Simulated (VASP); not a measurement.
SnTe, 2 atoms in the cell. Symmetry: I4mm, No. 107, tetragonal system. Conventional cell: a = 4.456 Å, b = 4.456 Å, c = 6.302 Å, α = 90.00°, β = 90.00°, γ = 90.00°. Within 4.1 Å of Sn (site symmetry 4mm) lie 6 Te at 3.13 to 3.17 Å. Within 4.1 Å of Te (site symmetry 4mm) lie 6 Sn at 3.13 to 3.17 Å. 

```yaml
Program: VASP 6.6.1
Task: single point
Functional: PBE
Dispersion: D3(BJ)
Potentials_or_basis: VASP PAW PBE potentials, release 64 (Sn_d, Te)
Cutoff: 500 eV
k_mesh: 6 × 6 × 6
Occupations: gaussian, width 0.01 eV
Spin: no spin polarisation
Dipole_correction: no
Further_INCAR_settings: ALGO = Normal; EDIFF = 1e-06; NBANDS = 17
```

Potentials or basis: VASP PAW PBE potentials, release 64 (Sn_d, Te).

The run is started by

```bash
$ cat potpaw_PBE.64/Sn_d/POTCAR potpaw_PBE.64/Te/POTCAR > POTCAR
$ mpirun -np 1 vasp_std > vasp.out
```

Hardware: 1 thread of Intel Xeon 8481C, on a shared host.

How long does it take, and how much memory?

Run time: 17 s on 1 thread of Intel Xeon 8481C, with other jobs on the host, peak memory 0.2 GiB. Counts: scf iterations 12, k points 30.
